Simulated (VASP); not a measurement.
# Au in VASP: single point with revPBE+D3(BJ)

Aim: the single point of Au with revPBE+D3(BJ).

Everything below comes from runs of VASP 6.6.1. Logs are shortened: lines on timing, memory, paths and dates and some standing lists are left out, and cuts for length are marked.

## Step 1: The cell of the first run

The cell holds a slab with vacuum, 3 atoms: a = 2.887 Å, b = 2.887 Å, c = 28.610 Å, α = 90.00°, β = 90.00°, γ = 120.00°.

## Step 2: Single point, revPBE+D3(BJ)

Input file INCAR:

```
SYSTEM = Au
  ALGO = Normal
  DIPOL = 0.5 0.5 0.329
  EDIFF = 1E-6
  ENCUT = 400
  GGA = RE
  GGA_COMPAT = .False.
  IDIPOL = 3
  ISIF = 2
  ISMEAR = 1
  IVDW = 12
  LASPH = .True.
  LCHARG = .False.
  LDIPOL = .True.
  LREAL = .False.
  LWAVE = .False.
  NBANDS = 24
  NELM = 120
  NELMDL = -8
  PREC = Accurate
  SIGMA = 0.1
```

Input file KPOINTS:

```
k-points
0
Gamma
  15 15 1
  0 0 0
```

Input file POSCAR:

```
Au
1.0
    2.8871987123      0.0000000000      0.0000000000
   -1.4435993561      2.5003874306      0.0000000000
    0.0000000000      0.0000000000     28.6102833521
Au
3
Direct
    0.0000000000      0.0000000000      0.2446672727
    0.6666666667      0.3333333333      0.3290577578
    0.3333333333      0.6666666667      0.4125207691
```

Potentials or basis: VASP PAW PBE potentials, release 64 (Au).

Started as:

```sh
$ cat potpaw_PBE.64/Au/POTCAR > POTCAR
$ mpirun -np 1 vasp_std > vasp.out
```

OUTCAR:

```text
SYSTEM = Au
   EDIFF = 1E-6
   ENCUT = 400
   GGA = RE
   ISIF = 2
   ISMEAR = 1
   IVDW = 12
   LASPH = .True.
   LREAL = .False.
   NELM = 120
   NELMDL = -8
   PREC = Accurate
 IVDW          = 12

 ion  position               nearest neighbor table
   1  0.000  0.000  0.245-   2 2.93   2 2.93   2 2.93
   2  0.667  0.333  0.329-   3 2.91   3 2.91   3 2.91   1 2.93   1 2.93   1 2.93
   3  0.333  0.667  0.413-   2 2.91   2 2.91   2 2.91

  LATTYP: Found a hexagonal cell.
 ALAT       =     2.8871987123
 C/A-ratio  =     9.9093572016

  Lattice vectors:

 A1 = (   2.8871987123,   0.0000000000,   0.0000000000)
 A2 = (  -1.4435993561,   2.5003874306,   0.0000000000)
 A3 = (   0.0000000000,   0.0000000000,  28.6102833521)

Analysis of symmetry for initial positions (statically):
=====================================================================
 Subroutine PRICEL returns:
 Original cell was already a primitive cell.

 Routine SETGRP: Setting up the symmetry group for a
 hexagonal supercell.

 Subroutine GETGRP returns: Found  6 space group operations
 (whereof  6 operations were pure point group operations)
 out of a pool of 24 trial point group operations.

The static configuration has the point symmetry C_3v.

Analysis of symmetry for dynamics (positions and initial velocities):
=====================================================================
 Subroutine PRICEL returns:
 Original cell was already a primitive cell.

 Routine SETGRP: Setting up the symmetry group for a
 hexagonal supercell.

 Subroutine GETGRP returns: Found  6 space group operations
 (whereof  6 operations were pure point group operations)
 out of a pool of 24 trial point group operations.

The dynamic configuration has the point symmetry C_3v.

 Subroutine INISYM returns: Found  6 space group operations
 (whereof  6 operations are pure point group operations),
 and found     1 'primitive' translations

----------------------------------------------------------------------------------------

                                     Primitive cell

  volume of cell :     206.5409

  direct lattice vectors                    reciprocal lattice vectors
     2.887198712  0.000000000  0.000000000     0.346356486  0.199969010  0.000000000
    -1.443599356  2.500387431  0.000000000     0.000000000  0.399938021  0.000000000
     0.000000000  0.000000000 28.610283352     0.000000000  0.000000000  0.034952468

  length of vectors
     2.887198712  2.887198712 28.610283352     0.399938021  0.399938021  0.034952468

  position of ions in fractional coordinates (direct lattice)
     0.000000000  0.000000000  0.244667273
     0.666666667  0.333333333  0.329057758
     0.333333333  0.666666667  0.412520769

  ion indices of the primitive-cell ions
   primitive index   ion index
                 1           1
                 2           2
                 3           3

----------------------------------------------------------------------------------------

 KPOINTS: k-points

Automatic generation of k-mesh.
 Grid dimensions read from file:
 generate k-points for:   15   15    1

 Generating k-lattice:

  Cartesian coordinates                     Fractional coordinates (reciprocal lattice)
     0.023090432  0.013331267  0.000000000     0.066666667 -0.000000000  0.000000000
     0.000000000  0.026662535  0.000000000     0.000000000  0.066666667  0.000000000
     0.000000000  0.000000000  0.034952468     0.000000000  0.000000000  1.000000000

  Length of vectors
     0.026662535  0.026662535  0.034952468

  Shift w.r.t. Gamma in fractional coordinates (k-lattice)
     0.000000000  0.000000000  0.000000000

 Subroutine IBZKPT returns following result:
 ===========================================

 Found     27 irreducible k-points:

 Following reciprocal coordinates:
            Coordinates               Weight
  0.000000  0.000000  0.000000      1.000000
  0.066667  0.000000  0.000000      6.000000
  0.133333  0.000000  0.000000      6.000000
  0.200000  0.000000  0.000000      6.000000
  0.266667  0.000000  0.000000      6.000000
  0.333333  0.000000  0.000000      6.000000
[... 16 lines left out ...]
  0.333333  0.200000  0.000000     12.000000
  0.400000  0.200000  0.000000      6.000000
 [... further k-points ...]
   k-points           NKPTS =     27   k-points in BZ     NKDIM =     27   number of bands    NBANDS=     24
   number of dos      NEDOS =    301   number of ions     NIONS =      3
   total plane-waves  NPLWV =  76800
   dimension x,y,z NGX =    20 NGY =   20 NGZ =  192
   dimension x,y,z NGXF=    40 NGYF=   40 NGZF=  384
   ions per type =               3
   NGX,Y,Z   is equivalent  to a cutoff of  11.52, 11.52, 11.16 a.u.
   NGXF,Y,Z  is equivalent  to a cutoff of  23.03, 23.03, 22.31 a.u.
 SYSTEM =  Au
   PREC   = accura    normal or accurate (medium, high low for compatibility)
   ISTART =      0    job   : 0-new  1-cont  2-samecut
   ICHARG =      2    charge: 1-file 2-atom 10-const
   ISPIN  =      1    spin polarized calculation?
   LNONCOLLINEAR =      F non collinear calculations
   LSORBIT =      F    spin-orbit coupling
   LASPH  =      T    aspherical Exc in radial PAW
   ENCUT  =  400.0 eV  29.40 Ry    5.42 a.u.   4.71  4.71 46.66*2*pi/ulx,y,z
   NELM   =    120;   NELMIN=  2; NELMDL= -8     # of ELM steps
   EDIFF  = 0.1E-05   stopping-criterion for ELM
   LREAL  =      F    real-space projection
   EDIFFG = 0.1E-04   stopping-criterion for IOM
   NSW    =      0    number of steps for IOM
   IBRION =     -1    ionic relax: 0-MD 1-quasi-New 2-CG
   NFREE  =      0    steps in history (QN), initial steepest desc. (CG)
   ISIF   =      2    stress and relaxation
   ISYM   =      2    0-nonsym 1-usesym 2-fastsym
   POTIM  = 0.5000    time-step for ionic-motion
   TEBEG  =    0.0;   TEEND  =   0.0 temperature during run
   PSTRESS=    0.0 pullay stress
   NELECT =      33.0000    total number of electrons
   NUPDOWN=      -1.0000    fix difference up-down
   EMIN   =  10.00;   EMAX   =-10.00  energy-range for DOS
   EFERMI =   0.00;   METHOD = LEGACY
   ISMEAR =     1;   SIGMA  =   0.10  broadening in eV -4-tet -1-fermi 0-gaus
   EFERMI_NEDOS =   21; number of points for ismear=-14 and -15
   IALGO  =     38    algorithm
   IMIX   =      4    mixing-type and parameters
     AMIX     =   0.40;   BMIX     =  1.00
     AMIX_MAG =   1.60;   BMIX_MAG =  1.00
  volume/ion in A,a.u.               =      68.85       464.60
  Fermi-wavevector in a.u.,A,eV,Ry     =   0.888336  1.678712 10.736921  0.789141
  Thomas-Fermi vector in A             =   2.009753
   LORBIT       =      0    0 simple, 1 ext, 2 COOP (PROOUT), +10 PAW based schemes
   GGA     = RE    functional components
   LHFCALC =     F    Hartree Fock is set to
   AEXX    =    0.0000 exact exchange contribution
   IVDW    =    12    specifies the selected vdW correction
   LEPSILON=     F    determine dielectric tensor
   LRPA    =     F    only Hartree local field effects (RPA)
 non-spin polarized calculation
 Methfessel and Paxton  Order N= 1 SIGMA  =   0.10
  energy-cutoff  :      400.00
  volume of cell :      206.54
 maximum number of plane-waves:      3789
 NGX is ok and might be reduce to    20

 dipolmoment           0.000000      0.000000      0.004897 electrons x Angstroem

 number of electron      33.0000002 magnetization

 dipolmoment           0.000000      0.000000     -0.000422 electrons x Angstroem

 Free energy of the ion-electron system (eV)
  ---------------------------------------------------
  ext. energy  EPLUGINS =         0.00000000
  ---------------------------------------------------
  free energy    TOTEN  =        -7.73600235 eV

  energy without entropy =       -7.73406495  energy(sigma->0) =       -7.73535655

 E-fermi :  -1.4749     XC(G=0):  -3.7502

 val. band max:       -1.4963057872   @ k =   0.1333   0.1333   0.0000
 cond. band min:      -1.4304233372   @ k =   0.2000   0.0667   0.0000
 fundamental gap:      0.0658824500
 Fermi energy:        -1.4748701715

 k-point     1 :       0.0000    0.0000    0.0000
  band No.  band energies     occupation
      1     -10.2678      2.00000
      2      -8.7767      2.00000
      3      -8.3571      2.00000
      4      -5.9688      2.00000
      5      -5.7834      2.00000
      6      -5.7834      2.00000
[... 16 lines left out ...]
     23       4.3723      0.00000
     24       4.5979      0.00000

 k-point     2 :       0.0667    0.0000    0.0000
  band No.  band energies     occupation
      1     -10.1312      2.00000
      2      -8.6389      2.00000
      3      -8.2331      2.00000
      4      -5.9604      2.00000
      5      -5.8782      2.00000
      6      -5.7106      2.00000
[... 16 lines left out ...]
     23       4.4809      0.00000
     24       4.6907      0.00000

 k-point     3 :       0.1333    0.0000    0.0000
  band No.  band energies     occupation
      1      -9.7384      2.00000
      2      -8.2546      2.00000
      3      -7.8924      2.00000
      4      -6.1225      2.00000
      5      -5.9982      2.00000
      6      -5.8763      2.00000
[... 16 lines left out ...]
     23       4.8064      0.00000
     24       4.9720      0.00000

 k-point     4 :       0.2000    0.0000    0.0000
  band No.  band energies     occupation
      1      -9.1535      2.00000
      2      -7.7644      2.00000
      3      -7.4623      2.00000
      4      -6.4065      2.00000
      5      -6.1855      2.00000
      6      -5.8498      2.00000
[... 16 lines left out ...]
     23       5.3466      0.00000
     24       5.4501      0.00000

 k-point     5 :       0.2667    0.0000    0.0000
  band No.  band energies     occupation
      1      -8.5312      2.00000
      2      -7.5136      2.00000
      3      -7.2247      2.00000
      4      -6.7062      2.00000
      5      -6.1428      2.00000
      6      -5.8771      2.00000
[... 16 lines left out ...]
     23       6.0782      0.00000
     24       6.1409      0.00000

 k-point     6 :       0.3333    0.0000    0.0000
  band No.  band energies     occupation
      1      -8.1161      2.00000
      2      -7.5709      2.00000
      3      -7.2811      2.00000
      4      -6.9920      2.00000
      5      -6.0949      2.00000
      6      -5.8377      2.00000
[... 16 lines left out ...]
     23       6.2653      0.00000
     24       6.9390      0.00000
[... 379 lines left out ...]
 k-point    21 :       0.2000    0.2000    0.0000
  band No.  band energies     occupation
      1      -7.6521      2.00000
      2      -7.1390      2.00000
      3      -6.7557      2.00000
      4      -6.6077      2.00000
      5      -6.1650      2.00000
      6      -6.0502      2.00000
[... 16 lines left out ...]
     23       6.6829      0.00000
     24       7.1742      0.00000

 k-point    22 :       0.2667    0.2000    0.0000
  band No.  band energies     occupation
      1      -7.3408      2.00000
      2      -7.1932      2.00000
      3      -6.8941      2.00000
      4      -6.4616      2.00000
      5      -6.2109      2.00000
      6      -6.1009      2.00000
[... 16 lines left out ...]
     23       6.9024      0.00000
     24       7.4117      0.00000

 k-point    23 :       0.3333    0.2000    0.0000
  band No.  band energies     occupation
      1      -7.2677      2.00000
      2      -7.2452      2.00000
      3      -6.9881      2.00000
      4      -6.5243      2.00000
      5      -6.2796      2.00000
      6      -5.9239      2.00000
[... 16 lines left out ...]
     23       7.6566      0.00000
     24       7.9400      0.00000

 k-point    24 :       0.4000    0.2000    0.0000
  band No.  band energies     occupation
      1      -7.2736      2.00000
      2      -7.2568      2.00000
      3      -7.0152      2.00000
      4      -6.5628      2.00000
      5      -6.3065      2.00000
      6      -5.8345      2.00000
[... 16 lines left out ...]
     23       7.8623      0.00000
     24       8.0924      0.00000

 [... further k-points ...]

------------------------ aborting loop because EDIFF is reached ----------------------------------------

 vacuum level on the upper side and lower side of the slab       (xc-potential included)        -0.239        -0.229

 Edisp (eV)   -2.60327

 E8    (eV) :    -1.8901

  FORCE on cell =-STRESS in cart. coord.  units (eV):
  Direction    XX          YY          ZZ          XY          YZ          ZX
  --------------------------------------------------------------------------------------
  -------------------------------------------------------------------------------------
  Total      -2.39064    -2.39064    -0.00935    -0.00000     0.00000     0.00000
  in kB     -18.54467   -18.54467    -0.07256    -0.00000     0.00000     0.00000
  external pressure =      -12.39 kB  Pullay stress =        0.00 kB

 VOLUME and BASIS-vectors are now :
 -----------------------------------------------------------------------------
  energy-cutoff  :      400.00
  volume of cell :      206.54
      direct lattice vectors                 reciprocal lattice vectors
     2.887198712  0.000000000  0.000000000     0.346356486  0.199969010  0.000000000
    -1.443599356  2.500387431  0.000000000     0.000000000  0.399938021  0.000000000
     0.000000000  0.000000000 28.610283352     0.000000000  0.000000000  0.034952468

 POSITION                                       TOTAL-FORCE (eV/Angst)
 -----------------------------------------------------------------------------------
      0.00000      0.00000      7.00000        -0.000000     -0.000000      0.043939
      1.44360      0.83346      9.41444        -0.000000      0.000000     -0.101086
     -0.00000      1.66692     11.80234         0.000000      0.000000      0.057147
 -----------------------------------------------------------------------------------
    total drift:                               -0.000000     -0.000000     -0.000119

  FREE ENERGIE OF THE ION-ELECTRON SYSTEM (eV)
  ---------------------------------------------------
  free  energy   TOTEN  =       -10.3392756009 eV

  energy  without entropy=      -10.3373382012  energy(sigma->0) =      -10.33862980

 vacuum level on the upper side and lower side of the slab         3.377         3.387
```

Run time: 1.9 min. Hardware: 1 thread of Intel Xeon 8481C, shared host; peak memory 0.28 GiB.

Results:

* Free energy: -10.3393 eV
* Largest force: 0.101 eV/Å
* Band gap on the k mesh: zero (an odd number of electrons rules out a gap without spin polarisation)
* Dispersion energy per atom: -0.868 eV

Forces in eV/Å, atoms in the order of the input:
```
Au   0.000  0.000  0.044
Au   0.000  0.000 -0.101
Au   0.000  0.000  0.057
```

Levels at points of the mesh, in eV from the Fermi level:
| k point | band 13 | band 14 | band 15 | band 16 | band 17 | band 18 | band 19 | band 20 | band 21 | band 22 |
| --- | --- | --- | --- | --- | --- | --- | --- | --- | --- | --- |
| (0.00, 0.00, 0.00) | -2.87 | -2.41 | -2.41 | -1.94 | -1.94 | -1.57 | 0.39 | 4.52 | 4.88 | 5.10 |

Caveat: the PAW data sets were made with another functional, which shifts forces and pressure a little; spin-orbit coupling is left out, which moves the levels of the heavy elements.

The gap in the log of VASP goes by the Fermi energy; the results here count the filled bands.